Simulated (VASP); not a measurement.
Runs of VASP 6.6.1 on MnS (Browneite). The structure is that of space group F-43m (No. 216), or close to it. The cells are those of the table. 

```csv
cell,gap on the mesh (eV),pressure (GPa)
"a = 3.566 Å, angles 60.0°, 2 atoms",none,-4.6
"a = 3.496 Å, angles 60.0°, 2 atoms",none,(b)
"a = 3.543 Å, angles 60.0°, 2 atoms",none,-2.3
"a = 3.520 Å, angles 60.0°, 2 atoms",none,(a)
"a = 3.472 Å, angles 60.0°, 2 atoms",none,6.3
```

Alike in all rows: task single point; level PBE; potentials or basis VASP PAW PBE potentials, release 64 (Mn_pv, S); no spin polarisation; k mesh 10 × 10 × 10; cutoff (eV) 520; smearing gaussian 0.05 eV.

Task: Estimate the missing entries.

Result: (a) 0.2; (b) 3.1.

Caveats: the run has no spin polarisation; semilocal functionals often make such compounds metallic where correlation or magnetic order opens a gap, which also shifts bond lengths.

A gap of «none» marks levels without a gap at the run's occupations.

Time and hardware: 5 timed runs behind this (PBE single point; inputs of 2 atoms) took 59 to 79 s of wall time each (median 65 s), on one MPI rank of AMD EPYC 7R13. Launch command: `mpirun -np 1 vasp_std > vasp.out`. The hosts were shared, so the times are rough.
